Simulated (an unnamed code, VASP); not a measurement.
## Two plane-wave programs on W

```xyz
2
Lattice="0.0000 -2.0300 -2.0300 0.0000 2.0300 -2.0300 4.0600 0.0000 0.0000" Properties=species:S:1:pos:R:3 pbc="T T T"
W     2.0300   -0.0530   -2.0830
W     0.0000    0.0530    0.0530
```

Change from the starting cell: mode 4 (92.5 1/cm) frozen in, largest displacement +0.075 Å.

Alike in both runs: task single point; functional r2SCAN; k mesh 16 × 16 × 12; occupations gaussian, width 0.15 eV; no spin polarisation.

```csv
,VASP,unnamed code
version,VASP 6.6.1,unnamed code
potentials or method,"VASP PAW PBE potentials, release 64 (W_sv)","scalar-relativistic, plane waves, PAW"
plane-wave cutoff (eV),550,500
valence electrons in the cell,28,28
```

The unnamed code gave:

| Quantity | Value |
| --- | --- |
| gap on the k mesh at the Fermi level (eV) | none |
| pressure (GPa) | -7.8 |
| traceless stress, the component that is largest in VASP (GPa) | -3.32 |
| rms of the force components (eV/Å) | 0.216 |

Which values does VASP return?

gap on the k mesh at the Fermi level (eV): none; pressure (GPa): -6.8; traceless stress, the component that is largest in VASP (GPa): -3.38; rms of the force components (eV/Å): 0.214.

VASP's potentials were made for PBE, not for r2SCAN. Atom by atom the forces differ by 0.002 eV/Å (rms over components). A gap of «none» marks a metal or a gap that the smearing closes.

Spin-orbit coupling is off throughout.

Cost of the runs:

- unnamed code: 23 s of wall time on 2 threads of an Arm Neoverse V1, started by `dft run input.yaml --threads 2 --pin off --max-ram 5120MiB --backend cpu --events-out ev --progress --plain --runs-dir out`.

Each time is that of a single run on a shared host, so it is rough. A run may also have computed things that aren't shown. The unnamed code was a development build. These times show the scale of the cost.
